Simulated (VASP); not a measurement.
# Mg2FeH6 (Fm-3m) in VASP: further runs

Mg2FeH6 is run at these levels: LDA; tasks: relaxation of the atoms.

All numbers are computed with VASP 6.6.1; they aren't measurements. Logs are shortened: lines on timing, memory, paths and dates and some standing lists are left out, and cuts for length are marked.

## (1) The cell of the first run

Symmetry: Fm-3m, No. 225, cubic system. Conventional cell: a = 6.085 Å, b = 6.085 Å, c = 6.085 Å, α = 90.00°, β = 90.00°, γ = 90.00°. Within 2.8 Å of Mg (site symmetry -43m) lie 12 H at 2.15 Å and 4 Fe at 2.63 Å. Within 2.0 Å of Fe (site symmetry m-3m) lie 6 H at 1.51 Å. Within 2.0 Å of H (site symmetry 4mm) lie 1 Fe at 1.51 Å.

## (2) Relaxation of the atoms, LDA (6.26 Å³/atom)

File INCAR:

```
SYSTEM = Mg2FeH6
PREC     = Accurate       ! precision mode
ENCUT    = 520            ! plane-wave cutoff, eV
EDIFF    = 1E-6           ! SCF threshold, eV
ISMEAR   = 0              ! smearing method
SIGMA    = 0.02           ! smearing width, eV
LREAL    = .False.        ! projectors in reciprocal space
LASPH    = .True.         ! aspherical terms in the spheres
NELM     = 60             ! most SCF steps
ALGO     = Normal         ! electronic algorithm
ISIF     = 2              ! what is computed and relaxed
LWAVE    = .False.        ! write WAVECAR
LCHARG   = .False.        ! write CHGCAR
GGA      = CA             ! functional
IBRION   = 2              ! ionic algorithm
NSW      = 50             ! ionic steps
EDIFFG   = -0.01          ! ionic threshold
```

File KPOINTS:

```
regular mesh
0
Gamma
  8 8 8
  0 0 0
```

File POSCAR:

```
Mg2FeH6
1.0
    0.0000000000      3.0422885700      3.0422885700
    3.0422885700      0.0000000000      3.0422885700
    3.0422885700      3.0422885700      0.0000000000
Mg Fe H
2 1 6
Direct
    0.2500000000      0.2500000000      0.2500000000
    0.7500000000      0.7500000000      0.7500000000
    0.0000000000      0.0000000000      0.0000000000
    0.7511383794      0.2488616206      0.2488616206
    0.2488616206      0.7511383794      0.2488616206
    0.2488616206      0.7511383794      0.7511383794
    0.7511383794      0.2488616206      0.7511383794
    0.2488616206      0.2488616206      0.7511383794
    0.7511383794      0.7511383794      0.2488616206
```

Potentials or basis: VASP PAW LDA potentials, release 64 (Mg, Fe, H).

The run is started by

```console
$ cat potpaw_LDA.64/Mg/POTCAR potpaw_LDA.64/Fe/POTCAR potpaw_LDA.64/H/POTCAR > POTCAR
$ mpirun -np 1 vasp_std > vasp.out
```

OUTCAR:

```text
SYSTEM = Mg2FeH6
   PREC = Accurate
   ENCUT = 520
   EDIFF = 1E-6
   ISMEAR = 0
   LREAL = .False.
   LASPH = .True.
   NELM = 60
   ISIF = 2
   GGA = CA
   IBRION = 2
   NSW = 50
   EDIFFG = -0.01

 ion  position               nearest neighbor table
   1  0.250  0.250  0.250-   4 2.15   7 2.15   9 2.15   5 2.15   6 2.15   9 2.15   6 2.15   7 2.15
                             8 2.15   4 2.15   5 2.15   8 2.15   3 2.63   3 2.63   3 2.63   3 2.63
   2  0.750  0.750  0.750-   6 2.15   7 2.15   9 2.15   4 2.15   5 2.15   9 2.15   4 2.15   7 2.15
                             8 2.15   5 2.15   6 2.15   8 2.15   3 2.63   3 2.63   3 2.63   3 2.63
   3  0.000  0.000  0.000-   4 1.51   5 1.51   6 1.51   7 1.51   8 1.51   9 1.51   2 2.63   2 2.63
                             1 2.63   2 2.63   2 2.63   1 2.63   1 2.63   1 2.63
   4  0.751  0.249  0.249-   3 1.51   2 2.15   1 2.15   2 2.15   1 2.15
   5  0.249  0.751  0.249-   3 1.51   2 2.15   1 2.15   2 2.15   1 2.15
   6  0.249  0.751  0.751-   3 1.51   2 2.15   2 2.15   1 2.15   1 2.15
   7  0.751  0.249  0.751-   3 1.51   2 2.15   2 2.15   1 2.15   1 2.15
   8  0.249  0.249  0.751-   3 1.51   2 2.15   1 2.15   2 2.15   1 2.15
   9  0.751  0.751  0.249-   3 1.51   2 2.15   2 2.15   1 2.15   1 2.15

  LATTYP: Found a face centered cubic cell.
 ALAT       =     6.0845771400

  Lattice vectors:

 A1 = (   0.0000000000,   3.0422885700,   3.0422885700)
 A2 = (   3.0422885700,   0.0000000000,   3.0422885700)
 A3 = (   3.0422885700,   3.0422885700,   0.0000000000)

Analysis of symmetry for initial positions (statically):
=====================================================================
 Subroutine PRICEL returns:
 Original cell was already a primitive cell.

 Routine SETGRP: Setting up the symmetry group for a
 face centered cubic supercell.

 Subroutine GETGRP returns: Found 48 space group operations
 (whereof 48 operations were pure point group operations)
 out of a pool of 48 trial point group operations.

The static configuration has the point symmetry O_h .

Analysis of symmetry for dynamics (positions and initial velocities):
=====================================================================
 Subroutine PRICEL returns:
 Original cell was already a primitive cell.

 Routine SETGRP: Setting up the symmetry group for a
 face centered cubic supercell.

 Subroutine GETGRP returns: Found 48 space group operations
 (whereof 48 operations were pure point group operations)
 out of a pool of 48 trial point group operations.

The dynamic configuration has the point symmetry O_h .

 Subroutine INISYM returns: Found 48 space group operations
 (whereof 48 operations are pure point group operations),
 and found     1 'primitive' translations

----------------------------------------------------------------------------------------

                                     Primitive cell

  volume of cell :      56.3159

  direct lattice vectors                    reciprocal lattice vectors
     0.000000000  3.042288570  3.042288570    -0.164349958  0.164349958  0.164349958
     3.042288570  0.000000000  3.042288570     0.164349958 -0.164349958  0.164349958
     3.042288570  3.042288570  0.000000000     0.164349958  0.164349958 -0.164349958

  length of vectors
     4.302445756  4.302445756  4.302445756     0.284662478  0.284662478  0.284662478

  position of ions in fractional coordinates (direct lattice)
     0.250000000  0.250000000  0.250000000
     0.750000000  0.750000000  0.750000000
     0.000000000  0.000000000  0.000000000
     0.751138379  0.248861621  0.248861621
     0.248861621  0.751138379  0.248861621
     0.248861621  0.751138379  0.751138379
     0.751138379  0.248861621  0.751138379
     0.248861621  0.248861621  0.751138379
     0.751138379  0.751138379  0.248861621

  ion indices of the primitive-cell ions
   primitive index   ion index
                 1           1
                 2           2
                 3           3
                 4           4
                 5           5
                 6           6
                 7           7
                 8           8
                 9           9

----------------------------------------------------------------------------------------

 KPOINTS: regular mesh

Automatic generation of k-mesh.
 Grid dimensions read from file:
 generate k-points for:    8    8    8

 Generating k-lattice:

  Cartesian coordinates                     Fractional coordinates (reciprocal lattice)
    -0.020543745  0.020543745  0.020543745     0.125000000  0.000000000  0.000000000
     0.020543745 -0.020543745  0.020543745     0.000000000  0.125000000  0.000000000
     0.020543745  0.020543745 -0.020543745     0.000000000  0.000000000  0.125000000

  Length of vectors
     0.035582810  0.035582810  0.035582810

  Shift w.r.t. Gamma in fractional coordinates (k-lattice)
     0.000000000  0.000000000  0.000000000

 Subroutine IBZKPT returns following result:
[... 37 lines left out ...]
   NSW    =     50    number of steps for IOM
   IBRION =      2    ionic relax: 0-MD 1-quasi-New 2-CG
   NFREE  =      1    steps in history (QN), initial steepest desc. (CG)
   ISIF   =      2    stress and relaxation
   ISYM   =      2    0-nonsym 1-usesym 2-fastsym
   POTIM  = 0.5000    time-step for ionic-motion
   TEBEG  =    0.0;   TEEND  =   0.0 temperature during run
   PSTRESS=    0.0 pullay stress
   NELECT =      18.0000    total number of electrons
   NUPDOWN=      -1.0000    fix difference up-down
   EMIN   =  10.00;   EMAX   =-10.00  energy-range for DOS
   EFERMI =   0.00;   METHOD = LEGACY
   ISMEAR =     0;   SIGMA  =   0.02  broadening in eV -4-tet -1-fermi 0-gaus
   EFERMI_NEDOS =   21; number of points for ismear=-14 and -15
   IALGO  =     38    algorithm
   IMIX   =      4    mixing-type and parameters
     AMIX     =   0.40;   BMIX     =  1.00
     AMIX_MAG =   1.60;   BMIX_MAG =  1.00
  volume/ion in A,a.u.               =       6.26        42.23
  Fermi-wavevector in a.u.,A,eV,Ry     =   1.119323  2.115213 17.046508  1.252883
  Thomas-Fermi vector in A             =   2.255961
   LORBIT       =      0    0 simple, 1 ext, 2 COOP (PROOUT), +10 PAW based schemes
   GGA     = CA    functional components
   LHFCALC =     F    Hartree Fock is set to
   AEXX    =    0.0000 exact exchange contribution
   IVDW    =     0    specifies the selected vdW correction
   LEPSILON=     F    determine dielectric tensor
   LRPA    =     F    only Hartree local field effects (RPA)
 conjugate gradient relaxation of ions
 non-spin polarized calculation
 Gauss-broadening in eV      SIGMA  =   0.02
  energy-cutoff  :      520.00
  volume of cell :       56.32
 maximum number of plane-waves:      1540
   NGX = 15   NGY = 15   NGZ = 15

--------------------------------------- Ionic step        1  -------------------------------------------

 number of electron      18.0000007 magnetization

 Free energy of the ion-electron system (eV)
  ---------------------------------------------------
  ext. energy  EPLUGINS =         0.00000000
  ---------------------------------------------------
  free energy    TOTEN  =       -37.45807324 eV

  energy without entropy =      -37.45807324  energy(sigma->0) =      -37.45807324

------------------------ aborting loop because EDIFF is reached ----------------------------------------

  FORCE on cell =-STRESS in cart. coord.  units (eV):
  Direction    XX          YY          ZZ          XY          YZ          ZX
  --------------------------------------------------------------------------------------
  -------------------------------------------------------------------------------------
  Total        3.7443551      3.7443551      3.7443551      0.0000000     -0.0000000      0.0000000
  in kB      106.5261913    106.5261913    106.5261913      0.0000000     -0.0000000      0.0000000
  external PRESSURE =     106.5261913 kB  Pullay stress =       0.0000000 kB
[... 71 lines left out ...]
  energy  without entropy=      -37.4676410711  energy(sigma->0) =      -37.46764107

--------------------------------------- Ionic step        3  -------------------------------------------

 number of electron      18.0000007 magnetization

 Free energy of the ion-electron system (eV)
  ---------------------------------------------------
  ext. energy  EPLUGINS =         0.00000000
  ---------------------------------------------------
  free energy    TOTEN  =       -37.46823912 eV

  energy without entropy =      -37.46823912  energy(sigma->0) =      -37.46823912

 E-fermi :   3.1744     XC(G=0): -11.0729

 val. band max:        3.0657054811   @ k =  -0.2500   0.5000   0.2500
 cond. band min:       4.8943960889   @ k =   0.5000   0.5000   0.0000
 fundamental gap:      1.8286906078
 Fermi energy:         3.1744288917

 k-point     1 :       0.0000    0.0000    0.0000
  band No.  band energies     occupation
      1      -7.2333      2.00000
      2      -0.2915      2.00000
      3      -0.2915      2.00000
      4       0.9290      2.00000
      5       0.9290      2.00000
      6       0.9290      2.00000
      7       2.1702      2.00000
      8       2.1702      2.00000
      9       2.1702      2.00000
     10       8.9203      0.00000
     11       8.9203      0.00000
     12       8.9341      0.00000
     13       8.9341      0.00000
     14       8.9341      0.00000
[... 375 lines left out ...]
 k-point    24 :      -0.3750    0.2500    0.1250
  band No.  band energies     occupation
      1      -4.1822      2.00000
      2      -3.9384      2.00000
      3      -1.3970      2.00000
      4      -1.1283      2.00000
      5       0.1981      2.00000
      6       1.1964      2.00000
      7       2.6749      2.00000
      8       2.6763      2.00000
      9       2.9633      2.00000
     10       6.0575      0.00000
     11       7.1920      0.00000
     12       9.1845      0.00000
     13       9.5640      0.00000
     14      10.8965      0.00000

 [... further k-points ...]

------------------------ aborting loop because EDIFF is reached ----------------------------------------

  FORCE on cell =-STRESS in cart. coord.  units (eV):
  Direction    XX          YY          ZZ          XY          YZ          ZX
  --------------------------------------------------------------------------------------
  -------------------------------------------------------------------------------------
  Total        3.2595356      3.2595356      3.2595356     -0.0000000     -0.0000000      0.0000000
  in kB       92.7331685     92.7331685     92.7331685     -0.0000000     -0.0000000      0.0000000
  external PRESSURE =      92.7331685 kB  Pullay stress =       0.0000000 kB
[... 24 lines left out ...]
  FREE ENERGIE OF THE ION-ELECTRON SYSTEM (eV)
  ---------------------------------------------------
  free  energy   TOTEN  =       -37.4682391181 eV

  energy  without entropy=      -37.4682391181  energy(sigma->0) =      -37.46823912

 reached required accuracy - stopping structural energy minimisation
```

Wall time 27 s (1 thread of Oxide Virtual Turin-like, shared host); peak memory 0.14 GiB.

What came out:

```yaml
Free_energy: -37.4682 eV
Energy_gained_by_relaxing: 1.1 meV/atom
Ionic_steps: 3
Pressure_after_relaxing: 9.3 GPa
Band_gap_on_the_k_mesh: 1.83 eV
```

Step by step:
| step | energy change (eV) | largest force (eV/Å) | pressure (GPa) |
| --- | --- | --- | --- |
| 1 | 0.0000 | 0.2316 | 10.65 |
| 2 | -0.0096 | 0.0549 | 9.60 |
| 3 | -0.0102 | 0.0006 | 9.27 |

Final structure:
```
CELL_PARAMETERS angstrom
0.00000 3.04229 3.04229
3.04229 0.00000 3.04229
3.04229 3.04229 0.00000
ATOMIC_POSITIONS crystal
Mg 0.25000 0.25000 0.25000
Mg 0.75000 0.75000 0.75000
Fe 0.00000 0.00000 0.00000
H 0.74872 0.25128 0.25128
H 0.25128 0.74872 0.25128
H 0.25128 0.74872 0.74872
H 0.74872 0.25128 0.74872
H 0.25128 0.25128 0.74872
H 0.74872 0.74872 0.25128
```

## (3) Relaxation of the atoms, LDA (6.46 Å³/atom)

This run uses another cell than the first one, of 6.46 Å³/atom.

INCAR, as its differences from that of step 2:

```diff
@@ -3,3 +3,3 @@
 ENCUT    = 520            ! plane-wave cutoff, eV
-EDIFF    = 1E-6           ! SCF threshold, eV
+EDIFF    = 1E-7           ! SCF threshold, eV
 ISMEAR   = 0              ! smearing method
@@ -8,3 +8,3 @@
 LASPH    = .True.         ! aspherical terms in the spheres
-NELM     = 60             ! most SCF steps
+NELM     = 80             ! most SCF steps
 ALGO     = Normal         ! electronic algorithm
@@ -13,3 +13,2 @@
 LCHARG   = .False.        ! write CHGCAR
-GGA      = CA             ! functional
 IBRION   = 2              ! ionic algorithm
```

KPOINTS is that of step 2.

File POSCAR:

```
Mg2FeH6
1.0
    0.0000000000      3.0753595150      3.0753595150
    3.0753595150      0.0000000000      3.0753595150
    3.0753595150      3.0753595150      0.0000000000
Mg Fe H
2 1 6
Direct
    0.2500000000      0.2500000000      0.2500000000
    0.7500000000      0.7500000000      0.7500000000
    0.0000000000      0.0000000000      0.0000000000
    0.7530175908      0.2469824092      0.2469824092
    0.2469824092      0.7530175908      0.2469824092
    0.2469824092      0.7530175908      0.7530175908
    0.7530175908      0.2469824092      0.7530175908
    0.2469824092      0.2469824092      0.7530175908
    0.7530175908      0.7530175908      0.2469824092
```

Potentials or basis: VASP PAW LDA potentials, release 64 (Mg, Fe, H).

The run is started by

```console
$ cat potpaw_LDA.64/Mg/POTCAR potpaw_LDA.64/Fe/POTCAR potpaw_LDA.64/H/POTCAR > POTCAR
$ mpirun -np 1 vasp_std > vasp.out
```

Run time: 27 s. Hardware: 1 thread of Oxide Virtual Turin-like, shared host; peak memory 0.14 GiB.

Results (log left out):

| Property | Result |
| --- | --- |
| Free energy | -37.5548 eV |
| Energy gained by relaxing | 1.1 meV/atom |
| Ionic steps | 3 |
| Pressure after relaxing | 5.4 GPa |
| Band gap on the k mesh | 1.80 eV |

The path:
| step | energy change (eV) | largest force (eV/Å) | pressure (GPa) |
| --- | --- | --- | --- |
| 1 | 0.0000 | 0.2216 | 6.73 |
| 2 | -0.0089 | 0.0571 | 5.73 |
| 3 | -0.0095 | 0.0002 | 5.39 |

Final structure:
```
Mg Fe H
1.0
     0.00000    3.07536    3.07536
     3.07536    0.00000    3.07536
     3.07536    3.07536    0.00000
Mg Fe H
2 1 6
Cartesian
  1.5377 1.5377 1.5377
  4.6130 4.6130 4.6130
  0.0000 0.0000 0.0000
  1.5336 3.0754 3.0754
  3.0754 1.5336 3.0754
  4.6171 3.0754 3.0754
  3.0754 4.6171 3.0754
  3.0754 3.0754 1.5336
  3.0754 3.0754 4.6171
```

Levels at points of the mesh, in eV from the valence-band top:
```
           k point  band 7  band 8  band 9  band 10  band 11  band 12
(0.00, 0.00, 0.00)   -0.86   -0.86   -0.86     5.71     5.71     5.71
(0.50, 0.00, 0.00)   -0.50   -0.32   -0.32     3.61     3.61     4.08
(0.50, 0.50, 0.00)   -1.56    0.00    0.00     1.80     4.22     6.87
```

## (4) Relaxation of the atoms, LDA (6.67 Å³/atom)

This run uses another cell than the first one, of 6.67 Å³/atom.

File INCAR:

```
SYSTEM = Mg2FeH6
PREC     = Accurate       ! precision mode
ENCUT    = 520            ! plane-wave cutoff, eV
EDIFF    = 1E-7           ! SCF threshold, eV
ISMEAR   = 0              ! smearing method
SIGMA    = 0.02           ! smearing width, eV
LREAL    = .FALSE.        ! projectors in reciprocal space
LASPH    = .TRUE.         ! aspherical terms in the spheres
NELM     = 60             ! most SCF steps
ALGO     = Normal         ! electronic algorithm
ISIF     = 2              ! what is computed and relaxed
LWAVE    = .FALSE.        ! write WAVECAR
LCHARG   = .FALSE.        ! write CHGCAR
IBRION   = 2              ! ionic algorithm
NSW      = 50             ! ionic steps
EDIFFG   = -0.01          ! ionic threshold
```

File KPOINTS:

```
Automatic mesh
0
G
  8 8 8
  0 0 0
```

File POSCAR:

```
Mg2FeH6
1.0
    0.0000000000      3.1077340995      3.1077340995
    3.1077340995      0.0000000000      3.1077340995
    3.1077340995      3.1077340995      0.0000000000
Mg Fe H
2 1 6
Direct
    0.2500000000      0.2500000000      0.2500000000
    0.7500000000      0.7500000000      0.7500000000
    0.0000000000      0.0000000000      0.0000000000
    0.7548406824      0.2451593176      0.2451593176
    0.2451593176      0.7548406824      0.2451593176
    0.2451593176      0.7548406824      0.7548406824
    0.7548406824      0.2451593176      0.7548406824
    0.2451593176      0.2451593176      0.7548406824
    0.7548406824      0.7548406824      0.2451593176
```

The run is started by

```console
$ cat potpaw_LDA.64/Mg/POTCAR potpaw_LDA.64/Fe/POTCAR potpaw_LDA.64/H/POTCAR > POTCAR
$ mpirun -np 1 vasp_std > vasp.out
```

Run time: 52 s. Hardware: 1 thread of Oxide Virtual Turin-like, shared host; peak memory 0.16 GiB.

It converged, with:

```yaml
Free_energy: -37.5998 eV
Energy_gained_by_relaxing: 1.0 meV/atom
Ionic_steps: 3
Pressure_after_relaxing: 2.1 GPa
Band_gap_on_the_k_mesh: 1.78 eV
```

The path:
```csv
step,energy change (eV),largest force (eV/Å),pressure (GPa)
1,0.0000,0.2118,3.34
2,-0.0082,0.0582,2.42
3,-0.0089,0.0002,2.08
```

Final structure:
```yaml
crystal:
  lattice:
    - [0.00000, 3.10773, 3.10773]
    - [3.10773, 0.00000, 3.10773]
    - [3.10773, 3.10773, 0.00000]
  atoms:
    - { symbol: Mg, position: [0.25000, 0.25000, 0.25000] }
    - { symbol: Mg, position: [0.75000, 0.75000, 0.75000] }
    - { symbol: Fe, position: [0.00000, 0.00000, 0.00000] }
    - { symbol: H, position: [0.75255, 0.24745, 0.24745] }
    - { symbol: H, position: [0.24745, 0.75255, 0.24745] }
    - { symbol: H, position: [0.24745, 0.75255, 0.75255] }
    - { symbol: H, position: [0.75255, 0.24745, 0.75255] }
    - { symbol: H, position: [0.24745, 0.24745, 0.75255] }
    - { symbol: H, position: [0.75255, 0.75255, 0.24745] }
```

Levels at points of the mesh, in eV from the valence-band top:
```tsv
k point	band 7	band 8	band 9	band 10	band 11	band 12
(0.00, 0.00, 0.00)	-0.84	-0.84	-0.84	5.56	5.56	5.56
(0.50, 0.00, 0.00)	-0.50	-0.31	-0.31	3.55	3.55	4.02
(0.50, 0.50, 0.00)	-1.53	0.00	0.00	1.78	4.06	6.72
```

A k mesh can miss the band edges. Spin polarisation is off, so any magnetic state and its effect on volume and gap are missing.

## (5) Summary

| cell | gap on the mesh (eV) | pressure (GPa) |
| --- | --- | --- |
| atoms relaxed from a = 4.302 Å, angles 60.0°, 9 atoms, atomic positions A | 1.83 | 9.3 |
| atoms relaxed from a = 4.349 Å, angles 60.0°, 9 atoms, atomic positions B | 1.80 | 5.4 |
| atoms relaxed from a = 4.395 Å, angles 60.0°, 9 atoms, atomic positions C | 1.78 | 2.1 |

Alike in all rows: task relaxation of the atoms; level LDA; potentials or basis VASP PAW LDA potentials, release 64 (Mg, Fe, H); no spin polarisation; k mesh 8 × 8 × 8; cutoff (eV) 520; smearing gaussian 0.02 eV.

Total energies depend on the potentials used, so only differences within one code and one set of settings carry meaning.
